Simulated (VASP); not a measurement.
# MgSe (P6_3mc) in VASP: notebook

Runs on MgSe. Level: PBEsol. Tasks: electric field gradients.

All numbers are computed with VASP 6.6.1; they aren't measurements. Logs are shortened: lines on timing, memory, paths and dates and some standing lists are left out, and cuts for length are marked.

## 1. The cell of the first run

It takes space group P6_3mc (No. 186, hexagonal). The conventional cell has a = 4.137 Å, b = 4.137 Å, c = 6.817 Å, α = 90.00°, β = 90.00°, γ = 120.00°. Within 3.3 Å of Mg (site symmetry 3m) lie 4 Se at 2.53 to 2.58 Å. Within 3.3 Å of Se (site symmetry 3m) lie 4 Mg at 2.53 to 2.58 Å.

## 2. Electric field gradients, PBEsol (equal xx and yy strain of -2 %)

Contents of INCAR:

```
PREC = Accurate
ENCUT = 520
EDIFF = 1E-8
ISMEAR = -1
SIGMA = 0.01
LREAL = False
LASPH = True
NELM = 120
ALGO = Normal
ISIF = 2
LWAVE = False
LCHARG = False
GGA = PS
LEFG = True
NBANDS = 16
GGA_COMPAT = False
```

Contents of KPOINTS:

```
Automatic mesh
0
Gamma
  7 7 4
```

Contents of POSCAR:

```
MgSe
1.0
    4.1370378691      0.0000000000      0.0000000000
   -2.0685189345      3.5827798910      0.0000000000
    0.0000000000      0.0000000000      6.8167178300
Mg Se
2 2
Direct
    0.6666666667      0.3333333333      0.4983122400
    0.3333333333      0.6666666667      0.9983122400
    0.6666666667      0.3333333333      0.8766877600
    0.3333333333      0.6666666667      0.3766877600
```

Potentials or basis: VASP PAW PBE potentials, release 64 (Mg, Se).

Launch:

```
> cat potpaw_PBE.64/Mg/POTCAR potpaw_PBE.64/Se/POTCAR > POTCAR
> mpirun -np 1 vasp_std > vasp.out
```

OUTCAR:

```text
PREC = Accurate
   ENCUT = 520
   EDIFF = 1E-8
   ISMEAR = -1
   LREAL = False
   LASPH = True
   NELM = 120
   ISIF = 2
   GGA = PS

 ion  position               nearest neighbor table
   1  0.667  0.333  0.498-   4 2.53   4 2.53   4 2.53   3 2.58
   2  0.333  0.667  0.998-   3 2.53   3 2.53   3 2.53   4 2.58
   3  0.667  0.333  0.877-   2 2.53   2 2.53   2 2.53   1 2.58
   4  0.333  0.667  0.377-   1 2.53   1 2.53   1 2.53   2 2.58

  LATTYP: Found a hexagonal cell.
 ALAT       =     4.1370378691
 C/A-ratio  =     1.6477291351

  Lattice vectors:

 A1 = (   4.1370378691,   0.0000000000,   0.0000000000)
 A2 = (  -2.0685189345,   3.5827798910,   0.0000000000)
 A3 = (   0.0000000000,   0.0000000000,   6.8167178300)

Analysis of symmetry for initial positions (statically):
=====================================================================
 Subroutine PRICEL returns:
 Original cell was already a primitive cell.

 Routine SETGRP: Setting up the symmetry group for a
 hexagonal supercell.

 Subroutine GETGRP returns: Found 12 space group operations
 (whereof  6 operations were pure point group operations)
 out of a pool of 24 trial point group operations.

The static configuration has the point symmetry C_3v.
 The point group associated with its full space group is C_6v.

Analysis of symmetry for dynamics (positions and initial velocities):
=====================================================================
 Subroutine PRICEL returns:
 Original cell was already a primitive cell.

 Routine SETGRP: Setting up the symmetry group for a
 hexagonal supercell.

 Subroutine GETGRP returns: Found 12 space group operations
 (whereof  6 operations were pure point group operations)
 out of a pool of 24 trial point group operations.

The dynamic configuration has the point symmetry C_3v.
 The point group associated with its full space group is C_6v.

 Subroutine INISYM returns: Found 12 space group operations
 (whereof  6 operations are pure point group operations),
 and found     1 'primitive' translations

----------------------------------------------------------------------------------------

                                     Primitive cell

  volume of cell :     101.0380

  direct lattice vectors                    reciprocal lattice vectors
     4.137037869  0.000000000  0.000000000     0.241718841  0.139556438  0.000000000
    -2.068518935  3.582779891  0.000000000     0.000000000  0.279112876  0.000000000
     0.000000000  0.000000000  6.816717830     0.000000000  0.000000000  0.146698165

  length of vectors
     4.137037869  4.137037869  6.816717830     0.279112876  0.279112876  0.146698165

  position of ions in fractional coordinates (direct lattice)
     0.666666667  0.333333333  0.498312240
     0.333333333  0.666666667  0.998312240
     0.666666667  0.333333333  0.876687760
     0.333333333  0.666666667  0.376687760

  ion indices of the primitive-cell ions
   primitive index   ion index
                 1           1
                 2           2
                 3           3
                 4           4

----------------------------------------------------------------------------------------

 KPOINTS: Automatic mesh

Automatic generation of k-mesh.
 Grid dimensions read from file:
 generate k-points for:    7    7    4

 Generating k-lattice:

  Cartesian coordinates                     Fractional coordinates (reciprocal lattice)
     0.034531263  0.019936634  0.000000000     0.142857143  0.000000000  0.000000000
     0.000000000  0.039873268  0.000000000     0.000000000  0.142857143  0.000000000
     0.000000000  0.000000000  0.036674541     0.000000000  0.000000000  0.250000000

  Length of vectors
     0.039873268  0.039873268  0.036674541

  Shift w.r.t. Gamma in fractional coordinates (k-lattice)
[... 40 lines left out ...]
   NGXF,Y,Z  is equivalent  to a cutoff of  25.72, 25.72, 26.34 a.u.
 SYSTEM =  unknown system
   PREC   = accura    normal or accurate (medium, high low for compatibility)
   ISTART =      0    job   : 0-new  1-cont  2-samecut
   ICHARG =      2    charge: 1-file 2-atom 10-const
   ISPIN  =      1    spin polarized calculation?
   LNONCOLLINEAR =      F non collinear calculations
   LSORBIT =      F    spin-orbit coupling
   LASPH  =      T    aspherical Exc in radial PAW
   ENCUT  =  520.0 eV  38.22 Ry    6.18 a.u.   7.69  7.69 12.67*2*pi/ulx,y,z
   NELM   =    120;   NELMIN=  2; NELMDL= -5     # of ELM steps
   EDIFF  = 0.1E-07   stopping-criterion for ELM
   LREAL  =      F    real-space projection
   EDIFFG = 0.1E-06   stopping-criterion for IOM
   NSW    =      0    number of steps for IOM
   IBRION =     -1    ionic relax: 0-MD 1-quasi-New 2-CG
   NFREE  =      0    steps in history (QN), initial steepest desc. (CG)
   ISIF   =      2    stress and relaxation
   ISYM   =      2    0-nonsym 1-usesym 2-fastsym
   POTIM  = 0.5000    time-step for ionic-motion
   TEBEG  =    0.0;   TEEND  =   0.0 temperature during run
   PSTRESS=    0.0 pullay stress
   NELECT =      16.0000    total number of electrons
   NUPDOWN=      -1.0000    fix difference up-down
   EMIN   =  10.00;   EMAX   =-10.00  energy-range for DOS
   EFERMI =   0.00;   METHOD = LEGACY
   ISMEAR =    -1;   SIGMA  =   0.01  broadening in eV -4-tet -1-fermi 0-gaus
   EFERMI_NEDOS =   21; number of points for ismear=-14 and -15
   IALGO  =     38    algorithm
   IMIX   =      4    mixing-type and parameters
     AMIX     =   0.40;   BMIX     =  1.00
     AMIX_MAG =   1.60;   BMIX_MAG =  1.00
  volume/ion in A,a.u.               =      25.26       170.46
  Fermi-wavevector in a.u.,A,eV,Ry     =   0.885700  1.673730 10.673281  0.784464
  Thomas-Fermi vector in A             =   2.006768
   LORBIT       =      0    0 simple, 1 ext, 2 COOP (PROOUT), +10 PAW based schemes
   GGA     = PS    functional components
   LHFCALC =     F    Hartree Fock is set to
   AEXX    =    0.0000 exact exchange contribution
   IVDW    =     0    specifies the selected vdW correction
   LEPSILON=     F    determine dielectric tensor
   LRPA    =     F    only Hartree local field effects (RPA)
 non-spin polarized calculation
  energy-cutoff  :      520.00
  volume of cell :      101.04
 maximum number of plane-waves:      2750
 NGX is ok and might be reduce to    32
   NGX = 15   NGY = 15   NGZ = 25

 number of electron      16.0000001 magnetization

 Free energy of the ion-electron system (eV)
  ---------------------------------------------------
  ext. energy  EPLUGINS =         0.00000000
  ---------------------------------------------------
  free energy    TOTEN  =       -16.00587440 eV

  energy without entropy =      -16.00587440  energy(sigma->0) =      -16.00587440

 E-fermi :   1.1091     XC(G=0):  -8.4980

 val. band max:        0.8382418760   @ k =   0.0000   0.0000   0.0000
 cond. band min:       3.5648676940   @ k =   0.0000   0.0000   0.0000
 fundamental gap:      2.7266258180
 Fermi energy:         1.1091165534

 k-point     1 :       0.0000    0.0000    0.0000
  band No.  band energies     occupation
      1     -10.9449      2.00000
      2     -10.3369      2.00000
      3      -2.5679      2.00000
      4       0.4123      2.00000
      5       0.4123      2.00000
      6       0.8375      2.00000
[... 433 lines left out ...]
      3      -2.1292      2.00000
      4      -2.1292      2.00000
      5      -1.0720      2.00000
      6      -1.0720      2.00000
[... 8 lines left out ...]
     15       9.3416      0.00000
     16       9.3416      0.00000

------------------------ aborting loop because EDIFF is reached ----------------------------------------

  FORCE on cell =-STRESS in cart. coord.  units (eV):
  Direction    XX          YY          ZZ          XY          YZ          ZX
  --------------------------------------------------------------------------------------
  -------------------------------------------------------------------------------------
  Total        1.5761981      1.5761981      0.3390605      0.0000000      0.0000000     -0.0000000
  in kB       24.9940383     24.9940383      5.3765396      0.0000000      0.0000000     -0.0000000
  external PRESSURE =      18.4548721 kB  Pullay stress =       0.0000000 kB

 VOLUME and BASIS-vectors are now :
 -----------------------------------------------------------------------------
  energy-cutoff  :      520.00
  volume of cell :      101.04
      direct lattice vectors                 reciprocal lattice vectors
     4.137037869  0.000000000  0.000000000     0.241718841  0.139556438  0.000000000
    -2.068518935  3.582779891  0.000000000     0.000000000  0.279112876  0.000000000
     0.000000000  0.000000000  6.816717830     0.000000000  0.000000000  0.146698165

 POSITION                                       TOTAL-FORCE (eV/Angst)
 -----------------------------------------------------------------------------------
      2.06852      1.19426      3.39685         0.000000      0.000000      0.139989
     -0.00000      2.38852      6.80521        -0.000000     -0.000000      0.139989
      2.06852      1.19426      5.97613         0.000000     -0.000000     -0.139989
     -0.00000      2.38852      2.56777        -0.000000     -0.000000     -0.139989
 -----------------------------------------------------------------------------------
    total drift:                               -0.000000     -0.000000      0.000520

  FREE ENERGIE OF THE ION-ELECTRON SYSTEM (eV)
  ---------------------------------------------------
  free  energy   TOTEN  =       -16.0058743952 eV

  energy  without entropy=      -16.0058743952  energy(sigma->0) =      -16.00587440

 Electric field gradients (V/A^2)
---------------------------------------------------------------------
 ion       V_xx      V_yy      V_zz      V_xy      V_xz      V_yz
---------------------------------------------------------------------
   1      -1.531    -1.531     3.061     0.000    -0.000     0.000
   2      -1.531    -1.531     3.061     0.000     0.000    -0.000
   3      -4.927    -4.927     9.855     0.000    -0.000     0.000
   4      -4.927    -4.927     9.855     0.000     0.000    -0.000
---------------------------------------------------------------------

 Electric field gradients after diagonalization (V/A^2)
 (convention: |V_zz| > |V_xx| > |V_yy|)
----------------------------------------------------------------------
 ion       V_xx      V_yy      V_zz     asymmetry (V_yy - V_xx)/ V_zz
----------------------------------------------------------------------
   1      -1.531    -1.531     3.061       0.000
   2      -1.531    -1.531     3.061       0.000
   3      -4.927    -4.927     9.855       0.000
   4      -4.927    -4.927     9.855       0.000
----------------------------------------------------------------------

           NMR quadrupolar parameters

 Cq : quadrupolar parameter    Cq=e*Q*V_zz/h
 eta: asymmetry parameters     (V_yy - V_xx)/ V_zz
 Q  : nuclear electric quadrupole moment in mb (millibarn)
----------------------------------------------------------------------
 ion       Cq(MHz)       eta       Q (mb)
----------------------------------------------------------------------
   1       0.007       0.000       1.000
   2       0.007       0.000       1.000
   3       0.024       0.000       1.000
   4       0.024       0.000       1.000
----------------------------------------------------------------------
```

Wall time 48 s (1 thread of Intel Xeon 6975P-C, shared host); peak memory 0.24 GiB.

What came out:

```
Free energy            : -16.0059 eV
Pressure               : 1.8 GPa
Largest force          : 0.140 eV/Å
Band gap on the k mesh : 2.73 eV, direct
```

Forces in eV/Å, atoms in the order of the input:
```
Mg   0.000  0.000  0.140
Mg   0.000  0.000  0.140
Se   0.000  0.000 -0.140
Se   0.000  0.000 -0.140
```

Stress tensor (GPa, compression positive):
```
2.50 0.00 0.00
0.00 2.50 0.00
0.00 0.00 0.54
```

Electric field gradients, principal values (V/Å²):
| atom | least | middle | greatest (by size) |
| --- | --- | --- | --- |
| 1 Mg | -1.531 | -1.531 | 3.061 |
| 2 Mg | -1.531 | -1.531 | 3.061 |
| 3 Se | -4.927 | -4.927 | 9.855 |
| 4 Se | -4.927 | -4.927 | 9.855 |

Caveat: the cell differs from its parent crystal (equal xx and yy strain of -2 %); without QUAD_EFG the Cq values of the log hold for a quadrupole moment of 1 mb, not for the nuclei; the PAW data sets were made with another functional, which shifts forces and pressure a little.

[end of part 1 of 3]
